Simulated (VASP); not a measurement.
# Na (Im-3m) in VASP: further runs, part 2 of 2

VASP 6.6.1. The steps go on from the part before.

### Step 3. Single point, PBE

This run uses another cell than the first one, of 39.26 Å³/atom.

Input file INCAR:

```
PREC = Accurate
ENCUT = 520
EDIFF = 1E-6
ISMEAR = 0
SIGMA = 0.05
LREAL = False
LASPH = True
NELM = 100
ALGO = Normal
ISIF = 2
LWAVE = False
LCHARG = False
GGA = PE
NBANDS = 10
```

Input file KPOINTS:

```
Automatic mesh
0
Gamma
  14 14 14
```

Input file POSCAR:

```
Na
1.0
   -2.1410000000      2.1410000000      2.1410000000
    2.1410000000     -2.1410000000      2.1410000000
    2.1410000000      2.1410000000     -2.1410000000
Na
1
Direct
    0.0000000000      0.0000000000      0.0000000000
```

Potentials or basis: VASP PAW PBE potentials, release 64 (Na_pv).

Command:

```
$ cat potpaw_PBE.64/Na_pv/POTCAR > POTCAR
$ mpirun -np 1 vasp_std > vasp.out
```

OUTCAR:

```text
PREC = Accurate
   ENCUT = 520
   EDIFF = 1E-6
   ISMEAR = 0
   LREAL = False
   LASPH = True
   NELM = 100
   ISIF = 2
   GGA = PE

 ion  position               nearest neighbor table
   1  0.000  0.000  0.000-

  LATTYP: Found a body centered cubic cell.
 ALAT       =     4.2820000000

  Lattice vectors:

 A1 = (  -2.1410000000,   2.1410000000,   2.1410000000)
 A2 = (   2.1410000000,  -2.1410000000,   2.1410000000)
[... 490 lines left out ...]
      9      12.8783      0.00000
     10      13.8200      0.00000

 [... further k-points ...]

------------------------ aborting loop because EDIFF is reached ----------------------------------------

  FORCE on cell =-STRESS in cart. coord.  units (eV):
  Direction    XX          YY          ZZ          XY          YZ          ZX
  --------------------------------------------------------------------------------------
  -------------------------------------------------------------------------------------
  Total       -0.1089765     -0.1089765     -0.1089765     -0.0000000     -0.0000000      0.0000000
  in kB       -4.4476803     -4.4476803     -4.4476803     -0.0000000     -0.0000000      0.0000000
  external PRESSURE =      -4.4476803 kB  Pullay stress =       0.0000000 kB

 VOLUME and BASIS-vectors are now :
 -----------------------------------------------------------------------------
  energy-cutoff  :      520.00
  volume of cell :       39.26
      direct lattice vectors                 reciprocal lattice vectors
    -2.141000000  2.141000000  2.141000000     0.000000000  0.233535731  0.233535731
     2.141000000 -2.141000000  2.141000000     0.233535731  0.000000000  0.233535731
     2.141000000  2.141000000 -2.141000000     0.233535731  0.233535731  0.000000000

 POSITION                                       TOTAL-FORCE (eV/Angst)
 -----------------------------------------------------------------------------------
      0.00000      0.00000      0.00000         0.000000     -0.000000      0.000000
 -----------------------------------------------------------------------------------
    total drift:                               -0.000000     -0.000000     -0.000000

  FREE ENERGIE OF THE ION-ELECTRON SYSTEM (eV)
  ---------------------------------------------------
  free  energy   TOTEN  =        -1.3077568341 eV

  energy  without entropy=       -1.3065985735  energy(sigma->0) =       -1.30717770
```

OSZICAR:

```text
N       E                     dE             d eps       ncg     rms          rms(c)
DAV:   1     0.278646989402E+02    0.27865E+02   -0.37311E+03  2084   0.569E+02
DAV:   2    -0.694519414600E+00   -0.28559E+02   -0.28406E+02  2128   0.147E+02
DAV:   3    -0.130327420625E+01   -0.60875E+00   -0.60675E+00  2566   0.239E+01
DAV:   4    -0.130813799198E+01   -0.48638E-02   -0.48633E-02  2500   0.210E+00
DAV:   5    -0.130820663073E+01   -0.68639E-04   -0.68638E-04  2412   0.242E-01    0.202E-01
DAV:   6    -0.130794433282E+01    0.26230E-03   -0.48666E-04  2446   0.264E-01    0.137E-01
DAV:   7    -0.130776455567E+01    0.17978E-03   -0.10066E-03  2324   0.315E-01    0.157E-02
DAV:   8    -0.130775648410E+01    0.80716E-05   -0.47153E-05  2600   0.113E-01    0.238E-03
DAV:   9    -0.130775683406E+01   -0.34996E-06   -0.22249E-07  1498   0.525E-03
   1 F= -.13077568E+01 E0= -.13071777E+01  d E =-.115826E-02
```

stdout:

```text
POSCAR found type information on POSCAR Na
 POSCAR found :  1 types and       1 ions
 scaLAPACK will be used
 LDA part: xc-table for (Slater+PW92), standard interpolation
 POSCAR, INCAR and KPOINTS ok, starting setup
 FFT: planning ... GRIDC
 FFT: planning ... GRID_SOFT
 FFT: planning ... GRID
 WAVECAR not read
 entering main loop
```

Wall time 13 s (1 thread of Intel Xeon Platinum 8488C (Sapphire Rapids), shared host); peak memory 0.16 GiB.

Results:

```
Free energy            : -1.3078 eV
Pressure               : -0.4 GPa
Band gap on the k mesh : zero (an odd number of electrons rules out a gap without spin polarisation)
```

### Step 4. Single point, PBE (39.10 Å³/atom)

This run uses another cell than the first one, of 39.10 Å³/atom.

Input file INCAR:

```
SYSTEM = Na
ALGO = Normal
EDIFF = 1E-6
ENCUT = 520
GGA = PE
ISIF = 2
ISMEAR = 0
LASPH = .True.
LCHARG = .False.
LREAL = .False.
LWAVE = .False.
NBANDS = 10
NELM = 60
PREC = Accurate
SIGMA = 0.05
```

Input file KPOINTS:

```
k-points
0
Gamma
  14 14 14
  0 0 0
```

Input file POSCAR:

```
Na
1.0
   -2.1381415186      2.1381415186      2.1381415186
    2.1381415186     -2.1381415186      2.1381415186
    2.1381415186      2.1381415186     -2.1381415186
Na
1
Direct
    0.0000000000      0.0000000000      0.0000000000
```

Command:

```
$ cat potpaw_PBE.64/Na_pv/POTCAR > POTCAR
$ mpirun -np 1 vasp_std > vasp.out
```

Wall time 13 s (1 thread of Intel Xeon Platinum 8488C (Sapphire Rapids), shared host); peak memory 0.16 GiB.

The run converged. Its results:

```
Free energy            : -1.3082 eV
Pressure               : -0.4 GPa
Band gap on the k mesh : zero (an odd number of electrons rules out a gap without spin polarisation)
```

Levels at points of the mesh, in eV from the Fermi level:
| k point | band 1 | band 2 | band 3 | band 4 | band 5 | band 6 | band 7 |
| --- | --- | --- | --- | --- | --- | --- | --- |
| (0.00, 0.00, 0.00) | -24.91 | -24.91 | -24.91 | -3.13 | 11.42 | 11.42 | 11.42 |
| (0.50, 0.00, 0.00) | -24.94 | -24.92 | -24.91 | 0.78 | 1.19 | 8.02 | 8.83 |
| (0.50, 0.50, 0.50) | -24.93 | -24.93 | -24.93 | 4.47 | 4.47 | 4.75 | 4.75 |

### Step 5. Single point, PBE (29.59 Å³/atom)

This run uses another cell than the first one, of 29.59 Å³/atom.

Input file INCAR:

```
PREC = Accurate
ENCUT = 500
EDIFF = 1E-6
ISMEAR = 0
SIGMA = 0.05
LREAL = False
LASPH = True
NELM = 120
ALGO = Normal
ISIF = 2
LWAVE = False
LCHARG = False
GGA = PE
NBANDS = 10
GGA_COMPAT = False
```

Input file KPOINTS:

```
regular mesh
0
Gamma
  16 16 16
```

Input file POSCAR:

```
Na
1.0
   -1.9485612423      1.9485612423      1.9485612423
    1.9485612423     -1.9485612423      1.9485612423
    1.9485612423      1.9485612423     -1.9485612423
Na
1
Direct
    0.0000000000      0.0000000000      0.0000000000
```

Command:

```
$ cat potpaw_PBE.64/Na_pv/POTCAR > POTCAR
$ mpirun -np 1 vasp_std > vasp.out
```

Run time: 27 s. Hardware: 1 thread of Intel Xeon (Emerald Rapids), shared host; peak memory 0.17 GiB.

The run converged. Its results:

- Free energy: -1.2611 eV
- Pressure: 2.5 GPa
- Band gap on the k mesh: zero (an odd number of electrons rules out a gap without spin polarisation)

Levels at points of the mesh, in eV from the Fermi level:
```tsv
k point	band 1	band 2	band 3	band 4	band 5	band 6
(0.00, 0.00, 0.00)	-24.77	-24.77	-24.77	-3.79	13.27	13.27
(0.50, 0.00, 0.00)	-24.84	-24.79	-24.77	0.83	1.47	9.17
(0.50, 0.50, 0.50)	-24.82	-24.82	-24.82	4.88	4.88	5.74
```

### Step 6. Summary

```tsv
cell	k mesh	cutoff (eV)	gap on the mesh (eV)	pressure (GPa)
a = 3.636 Å, angles 109.5°, 1 atom	14 × 14 × 14	520	none	-0.1
a = 3.708 Å, angles 109.5°, 1 atom	14 × 14 × 14	520	none	-0.4
a = 3.703 Å, angles 109.5°, 1 atom	14 × 14 × 14	520	none	-0.4
a = 3.375 Å, angles 109.5°, 1 atom	16 × 16 × 16	500	none	2.5
```

Alike in all rows: task single point; level PBE; potentials or basis VASP PAW PBE potentials, release 64 (Na_pv); no spin polarisation; smearing gaussian 0.05 eV.

Total energies depend on the potentials used, so only differences within one code and one set of settings carry meaning.
